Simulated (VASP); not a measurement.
Write the native input for VASP 6.6.1 that does the following.

- Task: relaxation of cell and atoms
- Functional: PBE
- Potentials or basis: VASP PAW PBE potentials, release 64 (Zr_sv, Pd, Se)
- Cutoff: 600 eV
- k mesh: 6 × 6 × 4
- Occupations: gaussian, width 0.1 eV
- Spin: no spin polarisation
- Dipole correction: no
- Further INCAR settings: ALGO = Normal; EDIFF = 1e-06; IBRION = 2; EDIFFG = -0.04; NSW = 90; ISIF = 3

The structure of ZrPdSe4 lies in POSCAR:

```
ZrPdSe4
1.0
    5.5694941444      0.0000000000      0.0000000000
   -2.7847470722      4.8233234153      0.0000000000
    0.0000000000      0.0000000000      4.9154083649
Zr Pd Se
1 1 4
Direct
    0.3333333333      0.6666666667      0.0000000000
    0.0000000000      0.0000000000      0.0000000000
    0.6666666667      0.3333333333      0.0000000000
    0.4913510328      0.9827020656      0.5000000000
    0.0172979344      0.5086489672      0.5000000000
    0.4913510328      0.5086489672      0.5000000000
```

The cell was generated, and may not be a known phase.

One way to write it, as run:

INCAR

```
PREC = Accurate ; ENCUT = 600
EDIFF = 1E-6 ; ISMEAR = 0
SIGMA = 0.1 ; LREAL = False
LASPH = True ; NELM = 60
ALGO = Normal ; ISIF = 3
LWAVE = False ; LCHARG = False
GGA = PE ; IBRION = 2
NSW = 90 ; EDIFFG = -0.04
```

KPOINTS

```
regular mesh
0
Gamma
  6 6 4
```

Potentials or basis: VASP PAW PBE potentials, release 64 (Zr_sv, Pd, Se).

Command:

```sh
$ cat potpaw_PBE.64/Zr_sv/POTCAR potpaw_PBE.64/Pd/POTCAR potpaw_PBE.64/Se/POTCAR > POTCAR
$ mpirun -np 1 vasp_std > vasp.out
```

Results of the run:

| Item | Value |
| --- | --- |
| Relaxed volume | 21.43 Å³/atom |
| Relaxed cell | a = 5.345 Å, b = 5.345 Å, c = 5.197 Å, α = 90.00°, β = 90.00°, γ = 120.00° |
| Space group after relaxing (to 0.1 Å) | P-6m2 (No. 187) |
| Energy gained by relaxing | 32.7 meV/atom |
| Ionic steps | 6 |
| Pressure after relaxing | -0.1 GPa |
| Largest force after relaxing | 0.032 eV/Å |
| Band gap on the k mesh | zero (bands 23 and 24 overlap by 0.41 eV) |

Run time: 4.4 min on 1 thread of Intel(R) Xeon(R) 6975P-C (Granite Rapids), with other jobs on the host, peak memory 0.36 GiB.
